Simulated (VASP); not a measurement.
# Ni (Cmce) in VASP: a series of runs

Runs on Ni. Level: PBEsol. Tasks: single point.

Everything below comes from runs of VASP 6.6.1. Logs are shortened: lines on timing, memory, paths and dates and some standing lists are left out, and cuts for length are marked.

### 1 The cell of the first run

Symmetry: Cmce, No. 64, orthorhombic system. Conventional cell: a = 4.639 Å, b = 3.066 Å, c = 6.253 Å, α = 90.00°, β = 90.00°, γ = 90.00°. Within 2.3 Å of Ni (site symmetry m) lie 3 Ni at 1.73 to 2.26 Å.

### 2 Single point, PBEsol, collinear spin, ferromagnetic start

Contents of INCAR:

```
SYSTEM = Ni
ALGO = Fast
EDIFF = 1E-6
ENCUT = 520
GGA = PS
ISIF = 2
ISMEAR = 0
ISPIN = 2
LASPH = .True.
LCHARG = .False.
LMAXMIX = 4
LORBIT = 11
LREAL = .False.
LWAVE = .False.
MAGMOM = 2 2 2 2
NBANDS = 32
NELM = 150
PREC = Accurate
SIGMA = 0.1
```

Contents of KPOINTS:

```
k-points
0
Gamma
  8 8 4
  0 0 0
```

Contents of POSCAR:

```
Ni
1.0
    2.3194828477     -1.5330007243      0.0000000000
    2.3194828477      1.5330007243      0.0000000000
    0.0000000000      0.0000000000      6.2534920057
Ni
4
Direct
    0.8500000000      0.1500000000      0.1170000000
    0.6500000000      0.3500000000      0.6170000000
    0.1500000000      0.8500000000      0.8830000000
    0.3500000000      0.6500000000      0.3830000000
```

Potentials or basis: VASP PAW PBE potentials, release 64 (Ni).

Run with:

```sh
$ cat potpaw_PBE.64/Ni/POTCAR > POTCAR
$ mpirun -np 1 vasp_std > vasp.out
```

OUTCAR:

```text
SYSTEM = Ni
   EDIFF = 1E-6
   ENCUT = 520
   GGA = PS
   ISIF = 2
   ISMEAR = 0
   ISPIN = 2
   LASPH = .True.
   LORBIT = 11
   LREAL = .False.
   NELM = 150
   PREC = Accurate

 ion  position               nearest neighbor table
   1  0.850  0.150  0.117-   3 1.73   4 2.26   4 2.26   3 2.60   3 2.81   3 2.81   4 2.85   4 2.85

   2  0.650  0.350  0.617-   4 1.73   3 2.26   3 2.26   4 2.60   4 2.81   4 2.81   3 2.85   3 2.85

   3  0.150  0.850  0.883-   1 1.73   2 2.26   2 2.26   1 2.60   1 2.81   1 2.81   2 2.85   2 2.85

   4  0.350  0.650  0.383-   2 1.73   1 2.26   1 2.26   2 2.60   2 2.81   2 2.81   1 2.85   1 2.85

  LATTYP: Found a base centered orthorhombic cell.
 ALAT       =     3.0660014486
 B/A-ratio  =     1.5130344108
 C/A-ratio  =     2.0396246090

  Lattice vectors:

 A1 = (  -2.3194828477,  -1.5330007243,   0.0000000000)
 A2 = (   2.3194828477,  -1.5330007243,   0.0000000000)
 A3 = (   0.0000000000,   0.0000000000,   6.2534920057)

Analysis of symmetry for initial positions (statically):
=====================================================================
 Subroutine PRICEL returns:
 Original cell was already a primitive cell.

 Routine SETGRP: Setting up the symmetry group for a
 base centered orthorhombic supercell.

 Subroutine GETGRP returns: Found  8 space group operations
 (whereof  4 operations were pure point group operations)
 out of a pool of  8 trial point group operations.

The static configuration has the point symmetry C_2h.
 The point group associated with its full space group is D_2h.

Analysis of symmetry for dynamics (positions and initial velocities):
=====================================================================
 Subroutine PRICEL returns:
 Original cell was already a primitive cell.

 Routine SETGRP: Setting up the symmetry group for a
 base centered orthorhombic supercell.

 Subroutine GETGRP returns: Found  8 space group operations
 (whereof  4 operations were pure point group operations)
 out of a pool of  8 trial point group operations.

The dynamic configuration has the point symmetry C_2h.
 The point group associated with its full space group is D_2h.

Analysis of structural, dynamic, and magnetic symmetry:
=====================================================================
 Subroutine PRICEL returns:
 Original cell was already a primitive cell.

 Routine SETGRP: Setting up the symmetry group for a
 base centered orthorhombic supercell.

 Subroutine GETGRP returns: Found  8 space group operations
 (whereof  4 operations were pure point group operations)
 out of a pool of  8 trial point group operations.

The overall configuration has the point symmetry C_2h.
 The point group associated with its full space group is D_2h.

 Subroutine INISYM returns: Found  8 space group operations
 (whereof  4 operations are pure point group operations),
 and found     1 'primitive' translations

----------------------------------------------------------------------------------------

                                     Primitive cell

  volume of cell :      44.4719

  direct lattice vectors                    reciprocal lattice vectors
     2.319482848 -1.533000724  0.000000000     0.215565293 -0.326157706  0.000000000
     2.319482848  1.533000724  0.000000000     0.215565293  0.326157706  0.000000000
     0.000000000  0.000000000  6.253492006     0.000000000  0.000000000  0.159910655

  length of vectors
     2.780304282  2.780304282  6.253492006     0.390956833  0.390956833  0.159910655

  position of ions in fractional coordinates (direct lattice)
     0.850000000  0.150000000  0.117000000
     0.650000000  0.350000000  0.617000000
     0.150000000  0.850000000  0.883000000
     0.350000000  0.650000000  0.383000000

  ion indices of the primitive-cell ions
   primitive index   ion index
                 1           1
                 2           2
                 3           3
                 4           4

----------------------------------------------------------------------------------------

 KPOINTS: k-points

Automatic generation of k-mesh.
 Grid dimensions read from file:
 generate k-points for:    8    8    4

 Generating k-lattice:

  Cartesian coordinates                     Fractional coordinates (reciprocal lattice)
     0.026945662 -0.040769713  0.000000000     0.125000000  0.000000000  0.000000000
     0.026945662  0.040769713  0.000000000     0.000000000  0.125000000  0.000000000
     0.000000000  0.000000000  0.039977664     0.000000000  0.000000000  0.250000000

  Length of vectors
     0.048869604  0.048869604  0.039977664

  Shift w.r.t. Gamma in fractional coordinates (k-lattice)
     0.000000000  0.000000000  0.000000000

 Subroutine IBZKPT returns following result:
 ===========================================

 Found     63 irreducible k-points:

 Following reciprocal coordinates:
            Coordinates               Weight
  0.000000  0.000000  0.000000      1.000000
  0.125000  0.000000  0.000000      4.000000
  0.250000  0.000000  0.000000      4.000000
  0.375000 -0.000000  0.000000      4.000000
  0.500000  0.000000  0.000000      2.000000
  0.125000  0.125000  0.000000      2.000000
[... 16 lines left out ...]
  0.125000  0.000000  0.250000      8.000000
  0.250000  0.000000  0.250000      8.000000
 [... further k-points ...]
   k-points           NKPTS =     63   k-points in BZ     NKDIM =     63   number of bands    NBANDS=     32
   number of dos      NEDOS =    301   number of ions     NIONS =      4
   total plane-waves  NPLWV =  27648
   dimension x,y,z NGX =    24 NGY =   24 NGZ =   48
   dimension x,y,z NGXF=    48 NGYF=   48 NGZF=   96
   ions per type =               4
   NGX,Y,Z   is equivalent  to a cutoff of  14.35, 14.35, 12.76 a.u.
   NGXF,Y,Z  is equivalent  to a cutoff of  28.70, 28.70, 25.52 a.u.
 SYSTEM =  Ni
   PREC   = accura    normal or accurate (medium, high low for compatibility)
   ISTART =      0    job   : 0-new  1-cont  2-samecut
   ICHARG =      2    charge: 1-file 2-atom 10-const
   ISPIN  =      2    spin polarized calculation?
   LNONCOLLINEAR =      F non collinear calculations
   LSORBIT =      F    spin-orbit coupling
   LASPH  =      T    aspherical Exc in radial PAW
   ENCUT  =  520.0 eV  38.22 Ry    6.18 a.u.   5.17  5.17 11.63*2*pi/ulx,y,z
   NELM   =    150;   NELMIN=  2; NELMDL= -5     # of ELM steps
   EDIFF  = 0.1E-05   stopping-criterion for ELM
   LREAL  =      F    real-space projection
   EDIFFG = 0.1E-04   stopping-criterion for IOM
   NSW    =      0    number of steps for IOM
   IBRION =     -1    ionic relax: 0-MD 1-quasi-New 2-CG
   NFREE  =      0    steps in history (QN), initial steepest desc. (CG)
   ISIF   =      2    stress and relaxation
   ISYM   =      2    0-nonsym 1-usesym 2-fastsym
   POTIM  = 0.5000    time-step for ionic-motion
   TEBEG  =    0.0;   TEEND  =   0.0 temperature during run
   PSTRESS=    0.0 pullay stress
   NELECT =      40.0000    total number of electrons
   NUPDOWN=      -1.0000    fix difference up-down
   EMIN   =  10.00;   EMAX   =-10.00  energy-range for DOS
   EFERMI =   0.00;   METHOD = LEGACY
   ISMEAR =     0;   SIGMA  =   0.10  broadening in eV -4-tet -1-fermi 0-gaus
   EFERMI_NEDOS =   21; number of points for ismear=-14 and -15
   IALGO  =     68    algorithm
   IMIX   =      4    mixing-type and parameters
     AMIX     =   0.40;   BMIX     =  1.00
     AMIX_MAG =   1.60;   BMIX_MAG =  1.00
  volume/ion in A,a.u.               =      11.12        75.03
  Fermi-wavevector in a.u.,A,eV,Ry     =   1.580275  2.986288 33.977427  2.497270
  Thomas-Fermi vector in A             =   2.680528
   LORBIT       =     11    0 simple, 1 ext, 2 COOP (PROOUT), +10 PAW based schemes
   GGA     = PS    functional components
   LHFCALC =     F    Hartree Fock is set to
   AEXX    =    0.0000 exact exchange contribution
   IVDW    =     0    specifies the selected vdW correction
   LEPSILON=     F    determine dielectric tensor
   LRPA    =     F    only Hartree local field effects (RPA)
 spin polarized calculation
 RMM-DIIS sequential band-by-band and
 Gauss-broadening in eV      SIGMA  =   0.10
  energy-cutoff  :      520.00
  volume of cell :       44.47
 maximum number of plane-waves:      1220
 NGX is ok and might be reduce to    24

 number of electron      40.0000012 magnetization       2.5278771

 Free energy of the ion-electron system (eV)
  ---------------------------------------------------
  ext. energy  EPLUGINS =         0.00000000
  ---------------------------------------------------
  free energy    TOTEN  =       -18.14619754 eV

  energy without entropy =      -18.10782829  energy(sigma->0) =      -18.12701291

 E-fermi :   9.1718     XC(G=0): -13.1834

 val. band max:        9.1708665807   @ k =   0.3750   0.2500   0.2500
 cond. band min:       9.1730131773   @ k =  -0.3750   0.2500   0.0000
 fundamental gap:      0.0021465966
 Fermi energy:         9.1717650129

 spin component 1

 k-point     1 :       0.0000    0.0000    0.0000
  band No.  band energies     occupation
      1       0.1696      1.00000
      2       3.2794      1.00000
      3       3.4388      1.00000
      4       3.5652      1.00000
      5       4.4091      1.00000
      6       4.7324      1.00000
[... 24 lines left out ...]
     31      28.1530      0.00000
     32      28.8738      0.00000

 k-point     2 :       0.1250    0.0000    0.0000
  band No.  band energies     occupation
      1       0.5502      1.00000
      2       3.4366      1.00000
      3       3.6341      1.00000
      4       3.7906      1.00000
      5       4.3903      1.00000
      6       4.7609      1.00000
[... 24 lines left out ...]
     31      26.1510      0.00000
     32      27.5166      0.00000
[... 733 lines left out ...]
     31      26.7962      0.00000
     32      28.0832      0.00000

 k-point    24 :       0.2500    0.0000    0.2500
  band No.  band energies     occupation
      1       1.8518      1.00000
      2       3.3187      1.00000
      3       3.9972      1.00000
      4       4.0880      1.00000
      5       4.5022      1.00000
      6       4.7030      1.00000
[... 24 lines left out ...]
     31      25.3929      0.00000
     32      26.1909      0.00000

 [... further k-points ...]

 spin component 2

 k-point     1 :       0.0000    0.0000    0.0000
  band No.  band energies     occupation
      1       0.2119      1.00000
      2       3.5028      1.00000
      3       3.7446      1.00000
      4       4.0033      1.00000
      5       4.7815      1.00000
      6       5.2871      1.00000
[... 24 lines left out ...]
     31      28.2227      0.00000
     32      29.0028      0.00000

 k-point     2 :       0.1250    0.0000    0.0000
  band No.  band energies     occupation
      1       0.5931      1.00000
      2       3.7308      1.00000
      3       3.9890      1.00000
      4       4.1780      1.00000
      5       4.7971      1.00000
      6       5.2584      1.00000
[... 24 lines left out ...]
     31      26.2784      0.00000
     32      27.6303      0.00000
[... 733 lines left out ...]
     31      26.9140      0.00000
     32      28.2094      0.00000

 k-point    24 :       0.2500    0.0000    0.2500
  band No.  band energies     occupation
      1       1.9078      1.00000
      2       3.4838      1.00000
      3       4.4905      1.00000
      4       4.6124      1.00000
      5       5.1303      1.00000
      6       5.2364      1.00000
[... 24 lines left out ...]
     31      25.5221      0.00000
     32      26.3031      0.00000

 [... further k-points ...]

------------------------ aborting loop because EDIFF is reached ----------------------------------------

  FORCE on cell =-STRESS in cart. coord.  units (eV):
  Direction    XX          YY          ZZ          XY          YZ          ZX
  --------------------------------------------------------------------------------------
  -------------------------------------------------------------------------------------
  Total       -8.8068121     10.2259489     29.3411646      0.0000000     -0.0000000      0.0000000
  in kB     -317.2803631    368.4071765   1057.0652857      0.0000000     -0.0000000      0.0000000
  external PRESSURE =     369.3973664 kB  Pullay stress =       0.0000000 kB

 VOLUME and BASIS-vectors are now :
 -----------------------------------------------------------------------------
  energy-cutoff  :      520.00
  volume of cell :       44.47
      direct lattice vectors                 reciprocal lattice vectors
     2.319482848 -1.533000724  0.000000000     0.215565293 -0.326157706  0.000000000
     2.319482848  1.533000724  0.000000000     0.215565293  0.326157706  0.000000000
     0.000000000  0.000000000  6.253492006     0.000000000  0.000000000  0.159910655

 POSITION                                       TOTAL-FORCE (eV/Angst)
 -----------------------------------------------------------------------------------
      2.31948     -1.07310      0.73166         0.000000      6.163162      8.358717
      2.31948     -0.45990      3.85840         0.000000     -6.163162      8.358717
      2.31948      1.07310      5.52183         0.000000     -6.163162     -8.358717
      2.31948      0.45990      2.39509         0.000000      6.163162     -8.358717
 -----------------------------------------------------------------------------------
    total drift:                               -0.000000     -0.000000     -0.000000

  FREE ENERGIE OF THE ION-ELECTRON SYSTEM (eV)
  ---------------------------------------------------
  free  energy   TOTEN  =       -18.1461975356 eV

  energy  without entropy=      -18.1078282906  energy(sigma->0) =      -18.12701291

 total charge

# of ion       s       p       d       tot
------------------------------------------
    1        0.544   0.537   8.496   9.576
    2        0.544   0.537   8.496   9.576
    3        0.544   0.537   8.496   9.576
    4        0.544   0.537   8.496   9.576
--------------------------------------------------
tot          2.177   2.146  33.983  38.306

 magnetization (x)

# of ion       s       p       d       tot
------------------------------------------
    1        0.004  -0.008   0.628   0.624
    2        0.004  -0.008   0.628   0.624
    3        0.004  -0.008   0.628   0.624
    4        0.004  -0.008   0.628   0.624
--------------------------------------------------
tot          0.017  -0.034   2.512   2.495
```

Wall time 4.9 min (1 thread of Oxide Virtual Turin-like, shared host); peak memory 0.23 GiB.

Results:

- Free energy: -18.1462 eV
- Pressure: 36.9 GPa
- Largest force: 10.385 eV/Å
- Net moment: 2.53 μB per cell
- Site moments: Ni +0.62 μB
- Valence electrons inside the program's atomic spheres: Ni 9.58

Forces in eV/Å, atoms in the order of the input:
```
Ni   0.000  6.163  8.359
Ni   0.000 -6.163  8.359
Ni   0.000 -6.163 -8.359
Ni   0.000  6.163 -8.359
```

Levels at points of the mesh, in eV from the Fermi level:
Spin up:
```
           k point  band 20  band 21  band 22  band 23  band 24  band 25
(0.00, 0.00, 0.00)    -1.04    -0.99    -0.23     0.47     5.76    12.12
(0.50, 0.00, 0.00)    -0.68    -0.14    -0.14     1.14     1.14     5.52
(0.50, 0.50, 0.00)    -0.17     0.41     2.65     4.23     4.41     4.83
(0.00, 0.00, 0.50)    -0.95    -0.66    -0.66     1.76     1.76    15.37
(0.50, 0.00, 0.50)    -1.00    -0.36    -0.36     1.09     1.09     7.61
(0.50, 0.50, 0.50)    -0.35     1.30     1.30     3.00     3.00     8.30
```
Spin down:
| k point | band 14 | band 15 | band 16 | band 17 | band 18 | band 19 | band 20 | band 21 | band 22 | band 23 |
| --- | --- | --- | --- | --- | --- | --- | --- | --- | --- | --- |
| (0.00, 0.00, 0.00) | -1.49 | -1.33 | -1.16 | -0.87 | -0.59 | -0.45 | -0.13 | -0.06 | 0.63 | 1.08 |
| (0.50, 0.00, 0.00) | -1.28 | -0.48 | -0.48 | -0.18 | -0.18 | 0.09 | 0.09 | 0.25 | 0.25 | 1.53 |
| (0.50, 0.50, 0.00) | -0.94 | -0.79 | -0.50 | -0.19 | -0.12 | 0.46 | 0.69 | 1.03 | 3.00 | 4.55 |
| (0.00, 0.00, 0.50) | -1.10 | -0.89 | -0.89 | -0.24 | -0.24 | -0.10 | -0.10 | -0.05 | -0.05 | 2.03 |
| (0.50, 0.00, 0.50) | -1.43 | -0.66 | -0.66 | -0.60 | -0.60 | -0.08 | -0.08 | 0.14 | 0.14 | 1.58 |
| (0.50, 0.50, 0.50) | -0.81 | -0.42 | -0.42 | -0.31 | -0.31 | 0.32 | 0.32 | 1.90 | 1.90 | 3.32 |

Caveat: atoms lie so close that the PAW spheres overlap strongly, which falsifies energies and pressures; the stress differs along the axes, from -32 to 106 GPa; the PAW data sets were made with another functional, which shifts forces and pressure a little.

### 3 Single point, PBEsol, collinear spin, ferromagnetic start

This run uses another cell than the first one, of 11.08 Å³/atom.

Contents of INCAR:

```
SYSTEM = Ni
  PREC = Accurate
  ENCUT = 600
  EDIFF = 1E-6
  ISMEAR = 0
  SIGMA = 0.1
  LREAL = .FALSE.
  LASPH = .TRUE.
  NELM = 200
  ALGO = Normal
  ISIF = 2
  LWAVE = .FALSE.
  LCHARG = .FALSE.
  ISPIN = 2
  MAGMOM = 2 2 2 2
  LORBIT = 11
  LMAXMIX = 4
  GGA = PS
  NBANDS = 32
  GGA_COMPAT = .FALSE.
```

Contents of KPOINTS:

```
regular mesh
0
G
  6 6 6
  0 0 0
```

Contents of POSCAR:

```
Ni
1.0
    1.3821097241     -4.3843359827      0.0000000000
    1.3821097241      4.3843359827      0.0000000000
    0.0000000000      0.0000000000      3.6577888770
Ni
4
Direct
    0.0980000000      0.9020000000      0.9100000000
    0.5980000000      0.4020000000      0.5900000000
    0.9020000000      0.0980000000      0.0900000000
    0.4020000000      0.5980000000      0.4100000000
```

Potentials or basis: VASP PAW PBE potentials, release 64 (Ni).

Run with:

```sh
$ cat potpaw_PBE.64/Ni/POTCAR > POTCAR
$ mpirun -np 1 vasp_std > vasp.out
```

It took 6.5 min on 1 thread of Oxide Virtual Turin-like, shared host; peak memory 0.28 GiB.

The run converged. Its results:

| Property | Result |
| --- | --- |
| Free energy | -13.0386 eV |
| Pressure | 101.3 GPa |
| Largest force | 12.040 eV/Å |
| Net moment | 2.82 μB per cell |
| Site moments | Ni +0.68 μB |

Forces in eV/Å, atoms in the order of the input:
```
Ni   0.000 -7.970  9.024
Ni   0.000 -7.970 -9.024
Ni   0.000  7.970 -9.024
Ni   0.000  7.970  9.024
```

Stress tensor (GPa, compression positive):
```
131.17   0.00   0.00
  0.00  73.16   0.00
  0.00   0.00  99.52
```

Levels at points of the mesh, in eV from the Fermi level:
Spin up:
```tsv
k point	band 17	band 18	band 19	band 20	band 21	band 22	band 23	band 24	band 25	band 26
(0.00, 0.00, 0.00)	-1.23	-0.86	-0.67	-0.25	-0.24	0.05	2.47	4.11	5.98	11.62
(0.50, 0.00, 0.00)	-1.03	-1.03	-0.78	-0.78	-0.33	-0.33	3.19	3.19	8.16	8.16
(0.50, 0.50, 0.00)	-0.84	-0.81	-0.69	-0.32	-0.20	0.05	5.41	6.85	7.29	7.33
(0.00, 0.00, 0.50)	-1.28	-1.28	-0.71	-0.71	-0.53	-0.53	3.33	3.33	5.74	5.74
(0.50, 0.00, 0.50)	-0.80	-0.80	-0.69	-0.69	-0.04	-0.04	3.39	3.39	4.95	4.95
(0.50, 0.50, 0.50)	-1.12	-1.12	-0.79	-0.79	-0.51	-0.51	0.17	0.17	12.35	12.35
```
Spin down:
| k point | band 16 | band 17 | band 18 | band 19 | band 20 | band 21 |
| --- | --- | --- | --- | --- | --- | --- |
| (0.00, 0.00, 0.00) | -1.08 | -0.90 | 0.00 | 0.01 | 0.68 | 0.73 |
| (0.50, 0.00, 0.00) | -1.57 | -0.36 | -0.36 | 0.13 | 0.13 | 0.32 |
| (0.50, 0.50, 0.00) | -0.65 | -0.14 | -0.05 | 0.18 | 0.64 | 0.75 |
| (0.00, 0.00, 0.50) | -0.64 | -0.53 | -0.53 | 0.18 | 0.18 | 0.22 |
| (0.50, 0.00, 0.50) | -1.54 | -0.36 | -0.36 | 0.00 | 0.00 | 0.76 |
| (0.50, 0.50, 0.50) | -0.71 | -0.35 | -0.35 | 0.08 | 0.08 | 0.24 |

Caveat: the k points lie up to 0.40 Å⁻¹ apart; the PAW data sets were made with another functional, which shifts forces and pressure a little.
